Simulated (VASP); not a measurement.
# Ta2Si2O (R-3m) in VASP: a series of runs, part 2 of 2

VASP 6.6.1. Earlier steps stand in the parts before.

## 4. Single point, PBE

This run uses another cell than the first one, of 14.37 Å³/atom.

The input, INCAR:

```
SYSTEM = Ta2Si2O
  ALGO = Normal
  EDIFF = 1E-7
  ENCUT = 520
  GGA = PE
  ISIF = 2
  ISMEAR = 0
  LASPH = .TRUE.
  LCHARG = .TRUE.
  LELF = .TRUE.
  LREAL = .FALSE.
  LVHAR = .TRUE.
  LWAVE = .FALSE.
  NBANDS = 26
  NELM = 100
  PREC = Accurate
  SIGMA = 0.1
```

The input, KPOINTS:

```
k-points
0
G
  12 12 12
  0 0 0
```

The input, POSCAR:

```
Ta2Si2O
1.0
    1.7037108707      0.9836379298      7.1441137564
   -1.7037108707      0.9836379298      7.1441137564
    0.0000000000     -1.9672758597      7.1441137564
Ta Si O
2 2 1
Direct
    0.7296978391      0.7296978391      0.7296978391
    0.2703021609      0.2703021609      0.2703021609
    0.1372012573      0.1372012573      0.1372012573
    0.8627987427      0.8627987427      0.8627987427
    0.0000000000      0.0000000000      0.0000000000
```

Potentials or basis: VASP PAW PBE potentials, release 64 (Ta_pv, Si, O).

Started as:

```sh
cat potpaw_PBE.64/Ta_pv/POTCAR potpaw_PBE.64/Si/POTCAR potpaw_PBE.64/O/POTCAR > POTCAR
mpirun -np 1 vasp_std > vasp.out
```

OUTCAR:

```text
SYSTEM = Ta2Si2O
   EDIFF = 1E-7
   ENCUT = 520
   GGA = PE
   ISIF = 2
   ISMEAR = 0
   LASPH = .TRUE.
   LREAL = .FALSE.
   NELM = 100
   PREC = Accurate

 ion  position               nearest neighbor table
   1  0.730  0.730  0.730-   5 2.39   5 2.39   5 2.39   3 2.53   3 2.53   3 2.53   4 2.85   2 3.34
                             2 3.34   2 3.34
   2  0.270  0.270  0.270-   5 2.39   5 2.39   5 2.39   4 2.53   4 2.53   4 2.53   3 2.85   1 3.34
                             1 3.34   1 3.34
   3  0.137  0.137  0.137-   4 2.34   4 2.34   4 2.34   1 2.53   1 2.53   1 2.53   2 2.85
   4  0.863  0.863  0.863-   3 2.34   3 2.34   3 2.34   2 2.53   2 2.53   2 2.53   1 2.85
   5  0.000  0.000  0.000-   1 2.39   1 2.39   2 2.39   2 2.39   1 2.39   2 2.39

  LATTYP: Found a trigonal (rhomboedric) cell.
 ALAT       =     7.4100293975
 COS(alpha) =     0.8942739705

  Lattice vectors:

 A1 = (   1.7037108707,   0.9836379298,   7.1441137564)
 A2 = (  -1.7037108707,   0.9836379298,   7.1441137564)
 A3 = (   0.0000000000,  -1.9672758597,   7.1441137564)

Analysis of symmetry for initial positions (statically):
=====================================================================
 Subroutine PRICEL returns:
 Original cell was already a primitive cell.

 Routine SETGRP: Setting up the symmetry group for a
 trigonal (rhombohedral) supercell.

 Subroutine GETGRP returns: Found 12 space group operations
 (whereof 12 operations were pure point group operations)
 out of a pool of 12 trial point group operations.

The static configuration has the point symmetry D_3d.

Analysis of symmetry for dynamics (positions and initial velocities):
=====================================================================
 Subroutine PRICEL returns:
 Original cell was already a primitive cell.

 Routine SETGRP: Setting up the symmetry group for a
 trigonal (rhombohedral) supercell.

 Subroutine GETGRP returns: Found 12 space group operations
 (whereof 12 operations were pure point group operations)
 out of a pool of 12 trial point group operations.

The dynamic configuration has the point symmetry D_3d.

 Subroutine INISYM returns: Found 12 space group operations
 (whereof 12 operations are pure point group operations),
 and found     1 'primitive' translations

----------------------------------------------------------------------------------------

                                     Primitive cell

  volume of cell :      71.8341

  direct lattice vectors                    reciprocal lattice vectors
     1.703710871  0.983637930  7.144113756     0.293477026  0.169439040  0.046658458
    -1.703710871  0.983637930  7.144113756    -0.293477026  0.169439040  0.046658458
     0.000000000 -1.967275860  7.144113756     0.000000000 -0.338878080  0.046658458

  length of vectors
     7.410029398  7.410029398  7.410029398     0.342075087  0.342075087  0.342075087

  position of ions in fractional coordinates (direct lattice)
     0.729697839  0.729697839  0.729697839
     0.270302161  0.270302161  0.270302161
     0.137201257  0.137201257  0.137201257
     0.862798743  0.862798743  0.862798743
     0.000000000  0.000000000  0.000000000

  ion indices of the primitive-cell ions
   primitive index   ion index
                 1           1
[... 30 lines left out ...]

 Following reciprocal coordinates:
            Coordinates               Weight
  0.000000  0.000000  0.000000      1.000000
  0.083333  0.000000 -0.000000      6.000000
  0.166667  0.000000  0.000000      6.000000
  0.250000  0.000000 -0.000000      6.000000
  0.333333  0.000000  0.000000      6.000000
  0.416667  0.000000  0.000000      6.000000
[... 16 lines left out ...]
  0.500000  0.166667 -0.000000     12.000000
 -0.416667  0.166667  0.000000     12.000000
 [... further k-points ...]
   k-points           NKPTS =    189   k-points in BZ     NKDIM =    189   number of bands    NBANDS=     26
   number of dos      NEDOS =    301   number of ions     NIONS =      5
   total plane-waves  NPLWV = 175616
   dimension x,y,z NGX =    56 NGY =   56 NGZ =   56
   dimension x,y,z NGXF=   112 NGYF=  112 NGZF=  112
   ions per type =               2   2   1
   NGX,Y,Z   is equivalent  to a cutoff of  12.56, 12.56, 12.56 a.u.
   NGXF,Y,Z  is equivalent  to a cutoff of  25.13, 25.13, 25.13 a.u.
 SYSTEM =  Ta2Si2O
   PREC   = accura    normal or accurate (medium, high low for compatibility)
   ISTART =      0    job   : 0-new  1-cont  2-samecut
   ICHARG =      2    charge: 1-file 2-atom 10-const
   ISPIN  =      1    spin polarized calculation?
   LNONCOLLINEAR =      F non collinear calculations
   LSORBIT =      F    spin-orbit coupling
   LASPH  =      T    aspherical Exc in radial PAW
   ENCUT  =  520.0 eV  38.22 Ry    6.18 a.u.  13.78 13.78 13.78*2*pi/ulx,y,z
   NELM   =    100;   NELMIN=  2; NELMDL= -5     # of ELM steps
   EDIFF  = 0.1E-06   stopping-criterion for ELM
   LREAL  =      F    real-space projection
   EDIFFG = 0.1E-05   stopping-criterion for IOM
   NSW    =      0    number of steps for IOM
   IBRION =     -1    ionic relax: 0-MD 1-quasi-New 2-CG
   NFREE  =      0    steps in history (QN), initial steepest desc. (CG)
   ISIF   =      2    stress and relaxation
   ISYM   =      2    0-nonsym 1-usesym 2-fastsym
   POTIM  = 0.5000    time-step for ionic-motion
   TEBEG  =    0.0;   TEEND  =   0.0 temperature during run
   PSTRESS=    0.0 pullay stress
   NELECT =      36.0000    total number of electrons
   NUPDOWN=      -1.0000    fix difference up-down
   EMIN   =  10.00;   EMAX   =-10.00  energy-range for DOS
   EFERMI =   0.00;   METHOD = LEGACY
   ISMEAR =     0;   SIGMA  =   0.10  broadening in eV -4-tet -1-fermi 0-gaus
   EFERMI_NEDOS =   21; number of points for ismear=-14 and -15
   IALGO  =     38    algorithm
   IMIX   =      4    mixing-type and parameters
     AMIX     =   0.40;   BMIX     =  1.00
     AMIX_MAG =   1.60;   BMIX_MAG =  1.00
  volume/ion in A,a.u.               =      14.37        96.95
  Fermi-wavevector in a.u.,A,eV,Ry     =   1.300365  2.457334 23.006774  1.690950
  Thomas-Fermi vector in A             =   2.431569
   LORBIT       =      0    0 simple, 1 ext, 2 COOP (PROOUT), +10 PAW based schemes
   GGA     = PE    functional components
   LHFCALC =     F    Hartree Fock is set to
   AEXX    =    0.0000 exact exchange contribution
   IVDW    =     0    specifies the selected vdW correction
   LEPSILON=     F    determine dielectric tensor
   LRPA    =     F    only Hartree local field effects (RPA)
 non-spin polarized calculation
 Gauss-broadening in eV      SIGMA  =   0.10
  energy-cutoff  :      520.00
  volume of cell :       71.83
 maximum number of plane-waves:      1950
   NGX = 27   NGY = 27   NGZ = 27

 number of electron      36.0000003 magnetization

 Free energy of the ion-electron system (eV)
  ---------------------------------------------------
  ext. energy  EPLUGINS =         0.00000000
  ---------------------------------------------------
  free energy    TOTEN  =       -41.39340921 eV

  energy without entropy =      -41.38004467  energy(sigma->0) =      -41.38672694

 E-fermi :   8.0832     XC(G=0): -11.9041

 val. band max:        8.0830984178   @ k =  -0.2500   0.4167   0.1667
 cond. band min:       8.0855684512   @ k =   0.1667   0.1667   0.0000
 fundamental gap:      0.0024700334
 Fermi energy:         8.0831628779

 k-point     1 :       0.0000    0.0000    0.0000
  band No.  band energies     occupation
      1     -27.3976      2.00000
      2     -27.2011      2.00000
      3     -27.0346      2.00000
      4     -27.0346      2.00000
      5     -27.0118      2.00000
      6     -27.0118      2.00000
[... 685 lines left out ...]
     25      11.5582      0.00000
     26      12.1790      0.00000

 [... further k-points ...]

------------------------ aborting loop because EDIFF is reached ----------------------------------------

  FORCE on cell =-STRESS in cart. coord.  units (eV):
  Direction    XX          YY          ZZ          XY          YZ          ZX
  --------------------------------------------------------------------------------------
  -------------------------------------------------------------------------------------
  Total        0.0447919      0.0447919      0.0334691      0.0000000     -0.0000000      0.0000000
  in kB        0.9990324      0.9990324      0.7464906      0.0000000     -0.0000000      0.0000000
  external PRESSURE =       0.9148518 kB  Pullay stress =       0.0000000 kB

 VOLUME and BASIS-vectors are now :
 -----------------------------------------------------------------------------
  energy-cutoff  :      520.00
  volume of cell :       71.83
      direct lattice vectors                 reciprocal lattice vectors
     1.703710871  0.983637930  7.144113756     0.293477026  0.169439040  0.046658458
    -1.703710871  0.983637930  7.144113756    -0.293477026  0.169439040  0.046658458
     0.000000000 -1.967275860  7.144113756     0.000000000 -0.338878080  0.046658458

 POSITION                                       TOTAL-FORCE (eV/Angst)
 -----------------------------------------------------------------------------------
      0.00000     -0.00000     15.63913         0.000000     -0.000000      0.028541
      0.00000     -0.00000      5.79321         0.000000      0.000000     -0.028541
      0.00000     -0.00000      2.94054         0.000000     -0.000000      0.014423
      0.00000     -0.00000     18.49180         0.000000      0.000000     -0.014423
      0.00000      0.00000      0.00000         0.000000     -0.000000      0.000000
 -----------------------------------------------------------------------------------
    total drift:                                0.000000      0.000000     -0.000000

  FREE ENERGIE OF THE ION-ELECTRON SYSTEM (eV)
  ---------------------------------------------------
  free  energy   TOTEN  =       -41.3934092090 eV

  energy  without entropy=      -41.3800446675  energy(sigma->0) =      -41.38672694
```

OSZICAR:

```text
N       E                     dE             d eps       ncg     rms          rms(c)
DAV:   1     0.251296676463E+03    0.25130E+03   -0.18553E+04  9868   0.135E+03
DAV:   2    -0.329413545576E+02   -0.28424E+03   -0.27603E+03 11402   0.359E+02
DAV:   3    -0.455536286563E+02   -0.12612E+02   -0.12343E+02 12796   0.669E+01
DAV:   4    -0.457526078569E+02   -0.19898E+00   -0.19785E+00 12114   0.835E+00
DAV:   5    -0.457551568440E+02   -0.25490E-02   -0.25458E-02 12912   0.958E-01    0.224E+01
DAV:   6    -0.417126870444E+02    0.40425E+01   -0.23393E+01 11500   0.256E+01    0.961E+00
DAV:   7    -0.414570530757E+02    0.25563E+00   -0.21971E+00 12034   0.807E+00    0.547E+00
DAV:   8    -0.414013782632E+02    0.55675E-01   -0.27391E-01 13488   0.356E+00    0.107E+00
DAV:   9    -0.413937377736E+02    0.76405E-02   -0.51347E-02 12248   0.134E+00    0.271E-01
DAV:  10    -0.413934491941E+02    0.28858E-03   -0.57669E-03 11394   0.469E-01    0.167E-01
DAV:  11    -0.413934634848E+02   -0.14291E-04   -0.15974E-03 12100   0.245E-01    0.781E-02
DAV:  12    -0.413934089727E+02    0.54512E-04   -0.35049E-04 12152   0.115E-01    0.324E-02
DAV:  13    -0.413934097410E+02   -0.76831E-06   -0.35730E-05 12140   0.374E-02    0.707E-03
DAV:  14    -0.413934093030E+02    0.43798E-06   -0.30110E-06 12062   0.117E-02    0.225E-03
DAV:  15    -0.413934092090E+02    0.94057E-07   -0.27006E-07  8812   0.314E-03
   1 F= -.41393409E+02 E0= -.41386727E+02  d E =-.133645E-01
```

stdout:

```text
POSCAR found type information on POSCAR TaSiO
 POSCAR found :  3 types and       5 ions
 scaLAPACK will be used
 LDA part: xc-table for (Slater+PW92), standard interpolation
 POSCAR, INCAR and KPOINTS ok, starting setup
 FFT: planning ... GRIDC
 FFT: planning ... GRID_SOFT
 FFT: planning ... GRID
 WAVECAR not read
 entering main loop
```

Run time: 11 min. Hardware: 1 thread of Intel Xeon 6975P-C (Granite Rapids), shared host; peak memory 0.62 GiB.

Results:

| Property | Result |
| --- | --- |
| Free energy | -41.3934 eV |
| Pressure | 0.1 GPa |
| Largest force | 0.029 eV/Å |
| Band gap on the k mesh | zero (bands 18 and 19 overlap by 0.61 eV) |

Forces in eV/Å, atoms in the order of the input:
```
Ta   0.000  0.000  0.029
Ta   0.000  0.000 -0.029
Si   0.000  0.000  0.014
Si   0.000  0.000 -0.014
O    0.000  0.000  0.000
```

Caveat: spin-orbit coupling is left out, which moves the levels of the heavy elements.

## 5. Single point, PBE, collinear spin

The input, INCAR:

```
SYSTEM = Ta2Si2O
PREC     = Accurate       ! precision mode
ENCUT    = 520            ! plane-wave cutoff, eV
EDIFF    = 1E-6           ! SCF threshold, eV
ISMEAR   = 0              ! smearing method
SIGMA    = 0.1            ! smearing width, eV
LREAL    = .FALSE.        ! projectors in reciprocal space
LASPH    = .TRUE.         ! aspherical terms in the spheres
NELM     = 150            ! most SCF steps
ALGO     = Normal         ! electronic algorithm
ISIF     = 2              ! what is computed and relaxed
LWAVE    = .FALSE.        ! write WAVECAR
LCHARG   = .TRUE.         ! write CHGCAR
ISPIN    = 2              ! spin polarisation
MAGMOM   = 1 1 0 0 0      ! initial moments
LORBIT   = 11             ! projections on sites
LMAXMIX  = 4              ! l up to which the mixer works
GGA      = PE             ! functional
LELF     = .TRUE.         ! ELF
LVHAR    = .TRUE.       
NBANDS   = 30             ! bands
```

The input, KPOINTS:

```
Automatic mesh
0
G
  6 6 6
  0 0 0
```

The input, POSCAR:

```
Ta2Si2O
1.0
    2.2819248000      1.3174698900      4.9300396100
   -2.2819248000      1.3174698900      4.9300396100
    0.0000000000     -2.6349397900      4.9300396100
Ta Si O
2 2 1
Direct
    0.6955015400      0.6955015400      0.6955015400
    0.3044984600      0.3044984600      0.3044984600
    0.1703452700      0.1703452700      0.1703452700
    0.8296547300      0.8296547300      0.8296547300
    0.0000000000      0.0000000000      0.0000000000
```

Potentials or basis: VASP PAW PBE potentials, release 64 (Ta_pv, Si, O).

Started as:

```sh
cat potpaw_PBE.64/Ta_pv/POTCAR potpaw_PBE.64/Si/POTCAR potpaw_PBE.64/O/POTCAR > POTCAR
mpirun -np 1 vasp_std > vasp.out
```

OUTCAR:

```text
SYSTEM = Ta2Si2O
   PREC = Accurate
   ENCUT = 520
   EDIFF = 1E-6
   ISMEAR = 0
   LREAL = .FALSE.
   LASPH = .TRUE.
   NELM = 150
   ISIF = 2
   ISPIN = 2
   LORBIT = 11
   GGA = PE

 ion  position               nearest neighbor table
   1  0.696  0.696  0.696-   4 1.98   5 2.67   5 2.67   5 2.67   2 2.77   2 2.77   2 2.77   3 3.37
                             3 3.37   3 3.37
   2  0.304  0.304  0.304-   3 1.98   5 2.67   5 2.67   5 2.67   1 2.77   1 2.77   1 2.77   4 3.37
                             4 3.37   4 3.37
   3  0.170  0.170  0.170-   2 1.98   5 2.52   4 2.64   4 2.64   4 2.64   1 3.37   1 3.37   1 3.37

   4  0.830  0.830  0.830-   1 1.98   5 2.52   3 2.64   3 2.64   3 2.64   2 3.37   2 3.37   2 3.37

   5  0.000  0.000  0.000-   3 2.52   4 2.52   1 2.67   2 2.67   1 2.67   1 2.67   2 2.67   2 2.67

  LATTYP: Found a trigonal (rhomboedric) cell.
 ALAT       =     5.5900087889
 COS(alpha) =     0.6667212138

  Lattice vectors:

 A1 = (   2.2819248000,   1.3174698900,   4.9300396100)
 A2 = (  -2.2819248000,   1.3174698900,   4.9300396100)
 A3 = (   0.0000000000,  -2.6349397900,   4.9300396100)

Analysis of symmetry for initial positions (statically):
=====================================================================
 Subroutine PRICEL returns:
[... 1797 lines left out ...]
  Total       -5.6165261     -5.6165261     42.3350634      0.0000000     -0.0000000     -0.0000000
  in kB     -101.1893201   -101.1893195    762.7234695      0.0000000     -0.0000005     -0.0000000
  external PRESSURE =     186.7816100 kB  Pullay stress =       0.0000000 kB

 VOLUME and BASIS-vectors are now :
 -----------------------------------------------------------------------------
  energy-cutoff  :      520.00
  volume of cell :       88.93
      direct lattice vectors                 reciprocal lattice vectors
     2.281924800  1.317469890  4.930039610     0.219113268  0.126505105  0.067612709
    -2.281924800  1.317469890  4.930039610    -0.219113268  0.126505105  0.067612709
     0.000000000 -2.634939790  4.930039610     0.000000000 -0.253010209  0.067612709

 POSITION                                       TOTAL-FORCE (eV/Angst)
 -----------------------------------------------------------------------------------
      0.00000     -0.00000     10.28655         0.000000      0.000000    -11.693618
      0.00000     -0.00000      4.50357         0.000000     -0.000000     11.693618
      0.00000     -0.00000      2.51943         0.000000      0.000000    -12.948612
      0.00000     -0.00000     12.27069         0.000000     -0.000000     12.948612
      0.00000      0.00000      0.00000         0.000000      0.000000      0.000000
 -----------------------------------------------------------------------------------
    total drift:                                0.000000      0.000000     -0.000000

  FREE ENERGIE OF THE ION-ELECTRON SYSTEM (eV)
  ---------------------------------------------------
  free  energy   TOTEN  =       -30.6105465128 eV

  energy  without entropy=      -30.5816531662  energy(sigma->0) =      -30.59609984

 total charge

# of ion       s       p       d       tot
------------------------------------------
    1        0.399   6.089   2.720   9.209
    2        0.399   6.089   2.720   9.209
    3        0.879   0.844   0.000   1.722
    4        0.879   0.844   0.000   1.722
    5        1.618   3.173   0.000   4.791
--------------------------------------------------
tot          4.174  17.039   5.441  26.654

 magnetization (x)

# of ion       s       p       d       tot
------------------------------------------
    1        0.008   0.010   0.115   0.133
    2        0.008   0.010   0.115   0.133
    3        0.000   0.002   0.000   0.003
    4        0.000   0.002   0.000   0.003
    5        0.000   0.009   0.000   0.009
--------------------------------------------------
tot          0.016   0.034   0.229   0.279
```

stdout:

```text
POSCAR found type information on POSCAR TaSiO
 POSCAR found :  3 types and       5 ions
 scaLAPACK will be used
 LDA part: xc-table for (Slater+PW92), standard interpolation
 POSCAR, INCAR and KPOINTS ok, starting setup
 FFT: planning ... GRIDC
 FFT: planning ... GRID_SOFT
 FFT: planning ... GRID
 WAVECAR not read
 entering main loop
```

Wall time 3.2 min (1 thread of Intel Xeon 6975P-C (Granite Rapids), shared host); peak memory 0.39 GiB.

What came out:

| Item | Value |
| --- | --- |
| Free energy | -30.6105 eV |
| Pressure | 18.7 GPa |
| Largest force | 12.949 eV/Å |
| Net moment | 0.40 μB per cell |
| Site moments | Ta +0.13; Si +0.00; O +0.01 μB |
| Valence electrons inside the program's atomic spheres | Ta 9.21; Si 1.72; O 4.79 |

Forces in eV/Å, atoms in the order of the input:
```
Ta    0.000   0.000 -11.694
Ta    0.000   0.000  11.694
Si    0.000   0.000 -12.949
Si    0.000   0.000  12.949
O     0.000   0.000   0.000
```

Stress tensor (GPa, compression positive):
```
-10.12   0.00   0.00
  0.00 -10.12   0.00
  0.00   0.00  76.27
```

Caveat: the stress differs along the axes, from -10 to 76 GPa; a moment this small can come from the mesh or the smearing; spin-orbit coupling is left out, which moves the levels of the heavy elements; forces of over 1 eV/Å act on the atoms, so gaps and moduli don't describe the material at rest.

## 6. The runs side by side

```csv
task,spin,cell,k mesh,cutoff (eV),gap on the mesh (eV),pressure (GPa),moment (μB),largest force (eV/Å)
relaxation of cell and atoms,off,"relaxed from a = 5.590 Å, angles 48.2°, 5 atoms, atomic positions A",6 × 6 × 6,600,none,-0.2,-,-
single point,collinear,"a = 7.397 Å, angles 26.6°, 5 atoms, atomic positions B",6 × 6 × 6,520,none,0.2,0.00,0.03
single point,off,"a = 7.410 Å, angles 26.6°, 5 atoms, atomic positions C",12 × 12 × 12,520,none,0.1,-,0.03
single point,collinear,"a = 5.590 Å, angles 48.2°, 5 atoms, atomic positions A",6 × 6 × 6,520,none,18.7,0.40,12.95
```

Alike in all rows: level PBE; potentials or basis VASP PAW PBE potentials, release 64 (Ta_pv, Si, O); smearing gaussian 0.1 eV.

Caveats: spin-orbit coupling is left out, which moves the levels of the heavy elements; the volume moved by over 15 % at a fixed basis, so the end points are rough (at least some runs); the stress differs along the axes, from -10 to 76 GPa (at least some runs); a moment this small can come from the mesh or the smearing (at least some runs); forces of over 1 eV/Å act on the atoms, so gaps and moduli don't describe the material at rest (at least some runs).

Absolute energies hang on the potentials; compare differences alone.
